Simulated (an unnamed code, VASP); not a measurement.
## Two plane-wave programs on MoH6

```
CELL_PARAMETERS angstrom
3.45395 0.00000 0.00000
0.00000 3.45395 0.00000
0.00000 0.00000 4.43476
ATOMIC_POSITIONS crystal
H 0.50000 0.00000 0.00000
H 0.50000 0.00000 0.50000
H 0.00000 0.50000 0.00000
H 0.00000 0.50000 0.50000
H 0.00000 0.00000 0.39732
H 0.00000 0.00000 0.60268
Mo 0.00000 0.00000 0.00000
```

Change from the starting cell: ordered vacancies on the cation sites of rhenium trioxide (P4/mmm, No. 123).

Alike in both runs: task relaxation of cell and atoms; functional PBE; k mesh 6 × 6 × 4; occupations gaussian, width 0.1 eV; no spin polarisation.

```csv
,VASP,unnamed code
version,VASP 6.6.1,unnamed code
potentials or method,"VASP PAW PBE potentials, release 64 (H, Mo_sv)","scalar-relativistic, plane waves, PAW"
plane-wave cutoff (eV),600,420
valence electrons in the cell,20,20
```

The unnamed code gave:

```
gap on the k mesh at the Fermi level, each at its own relaxed structure (eV)  : none
relaxed volume (Å³/atom)                                                      : 7.72
relaxed length of the cell vector where the two differ most in proportion (Å) : 3.451
```

Estimate VASP's values.

gap on the k mesh at the Fermi level, each at its own relaxed structure (eV): none; relaxed volume (Å³/atom): 7.75; relaxed length of the cell vector where the two differ most in proportion (Å): 3.458.

A gap of «none» marks a metal or a gap that the smearing closes.

Run times:

|  | VASP | unnamed code |
| --- | --- | --- |
| wall time | not given | 7 s |
| run on | 1 core | 1 thread |
| processor | Intel Xeon Platinum 8488C (Sapphire Rapids) | Arm Neoverse V2 |
| launch command | `mpirun -np 1 vasp_std > vasp.out` | `dft run input.yaml --threads 1 --pin off --max-ram 2048MiB --backend cpu --events-out ev --progress --plain --runs-dir out` |

Each run was timed once on a host shared with other jobs, which can slow it. The unnamed code's time covers its whole relaxation, of 5 steps. The unnamed code was a development build. These times show the scale of the cost.
